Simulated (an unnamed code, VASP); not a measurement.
Two plane-wave programs on SiC

```
Si C
1.0
     3.07104    0.00000    0.00000
     0.00000    5.03531    0.00000
     0.00000    0.00000   25.52497
Si C
10 10
Direct
  0.50000 0.97665 0.28386
  0.00000 0.50982 0.30610
  0.00000 0.99495 0.37919
  0.50000 0.50004 0.41294
  0.50000 0.99769 0.48272
  0.00000 0.49769 0.51728
  0.00000 0.00004 0.58706
  0.50000 0.49495 0.62081
  0.50000 0.00982 0.69390
  0.00000 0.47665 0.71614
  0.50000 0.63416 0.27671
  0.00000 0.13521 0.30767
  0.00000 0.62129 0.37856
  0.50000 0.12309 0.41291
  0.50000 0.62210 0.48291
  0.00000 0.12210 0.51709
  0.00000 0.62309 0.58709
  0.50000 0.12129 0.62144
  0.50000 0.63521 0.69233
  0.00000 0.13416 0.72329
```

Alike in both runs: functional PBE; dispersion D3(BJ); k mesh 5 × 4 × 1; occupations gaussian, width 0.03 eV; no spin polarisation.

The unnamed code relaxed the structure, and its values are those at the end. VASP's run is a single point on that final structure, the one shown.

|  | VASP | unnamed code |
| --- | --- | --- |
| version | VASP 6.6.1 | unnamed code |
| potentials or method | VASP PAW PBE potentials, release 64 (Si, C) | scalar-relativistic, plane waves, PAW |
| plane-wave cutoff (eV) | 520 | 420 |
| valence electrons in the cell | 80 | 80 |

The unnamed code gave:

```
gap on the k mesh at the Fermi level (eV) : 1.67
least direct gap on the mesh (eV)         : 1.97
rms of the force components (eV/Å)        : 0.014
```

Task: What did VASP give for the same quantities?

Result: gap on the k mesh at the Fermi level (eV): 1.66; least direct gap on the mesh (eV): 1.95; rms of the force components (eV/Å): 0.014.

Run times:

- unnamed code: 15 s of wall time on 4 threads of an Intel Xeon 6975P-C (Granite Rapids), started by `dft run input.yaml --threads 4 --pin off --max-ram 10240MiB --backend cpu --events-out ev --progress --plain --runs-dir out`.

Each run was timed once on a host shared with other jobs, which can slow it. The unnamed code's time covers its whole relaxation, of 5 steps. The unnamed code was a development build.
